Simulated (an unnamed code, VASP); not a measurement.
## Two plane-wave programs on AlN

POSCAR

```
AlN
1.0
   -3.1066653375      0.0000000000      0.0000000000
   -1.5533326688     -2.6904511034      0.0000000000
    0.0000000000      0.0000000000      9.9568096770
Al N
4 4
Direct
    0.3333333333      0.3333333333      0.0008464511
    0.3333333333      0.3333333333      0.5008464511
    0.6666666667      0.6666666667      0.2508464511
    0.6666666667      0.6666666667      0.7508464511
    0.3333333333      0.3333333333      0.1916535489
    0.3333333333      0.3333333333      0.6916535489
    0.6666666667      0.6666666667      0.4416535489
    0.6666666667      0.6666666667      0.9416535489
```

File INCAR.step1:

```
PREC = Accurate ; ENCUT = 520
ISMEAR = 0 ; SIGMA = 0.05
LREAL = F ; LASPH = T
NELM = 100 ; NBANDS = 26
GGA = PE ; ALGO = Normal
EDIFF = 1E-4 ; LWAVE = T
LCHARG = F
```

File INCAR.step2:

```
PREC = Accurate ; ENCUT = 520
EDIFF = 1E-6 ; ISMEAR = 0
SIGMA = 0.05 ; LREAL = F
LASPH = T ; NELM = 100
ALGO = Normal ; ISIF = 2
LWAVE = F ; LCHARG = F
METAGGA = R2SCAN ; LMIXTAU = T
NBANDS = 26 ; ISTART = 1
```

Contents of KPOINTS:

```
Automatic mesh
0
Gamma
  8 8 3
```

Input for the unnamed code:

```yaml
crystal:
  lattice:
    - [-3.1066653375, 0.0, 0.0]
    - [-1.5533326688, -2.6904511034, 0.0]
    - [0.0, 0.0, 9.956809677]
  atoms:
    - { symbol: Al, position: [0.3333333333, 0.3333333333, 0.0008464511] }
    - { symbol: Al, position: [0.3333333333, 0.3333333333, 0.5008464511] }
    - { symbol: Al, position: [0.6666666667, 0.6666666667, 0.2508464511] }
    - { symbol: Al, position: [0.6666666667, 0.6666666667, 0.7508464511] }
    - { symbol: "N", position: [0.3333333333, 0.3333333333, 0.1916535489] }
    - { symbol: "N", position: [0.3333333333, 0.3333333333, 0.6916535489] }
    - { symbol: "N", position: [0.6666666667, 0.6666666667, 0.4416535489] }
    - { symbol: "N", position: [0.6666666667, 0.6666666667, 0.9416535489] }
basis:
  ecutwfc: 500
kpoints:
  mp_grid: { grid: [8, 8, 3] }
hamiltonian:
  xc: r2scan
scf:
  occupations: { method: gaussian, width: 0.05 }
output:
  forces: true
  stress: true
  eigenvalues: true
```

Alike in both runs: task single point; functional r2SCAN; k mesh 8 × 8 × 3; occupations gaussian, width 0.05 eV; no spin polarisation.

```csv
,VASP,unnamed code
version,VASP 6.6.1,unnamed code
potentials or method,"VASP PAW PBE potentials, release 64 (Al, N)","scalar-relativistic, plane waves, PAW"
plane-wave cutoff (eV),520,500
valence electrons in the cell,32,32
```

|  | VASP | unnamed code | unnamed code less VASP |
| --- | --- | --- | --- |
| gap on the k mesh at the Fermi level (eV) | 4.92 | 4.88 | -0.040 |
| least direct gap on the mesh (eV) | 4.92 | 4.88 | -0.040 |
| pressure (GPa) | -0.4 | 0.0 | +0.40 |

VASP's potentials were made for PBE, not for r2SCAN.

How long it took:

|  | unnamed code | VASP |
| --- | --- | --- |
| wall time | 5.2 s | not given |
| run on | 2 threads | 1 core |
| processor | Arm Neoverse V1 | Intel Xeon 8259CL |
| launch command | `dft run input.yaml --threads 2 --pin off --max-ram 5120MiB --backend cpu --events-out ev --progress --plain --runs-dir out` | `mpirun -np 1 vasp_std > vasp.out` |

Each run was timed once on a host shared with other jobs, which can slow it. A run may also have computed things that aren't shown. The unnamed code was a development build. These times show the scale of the cost.
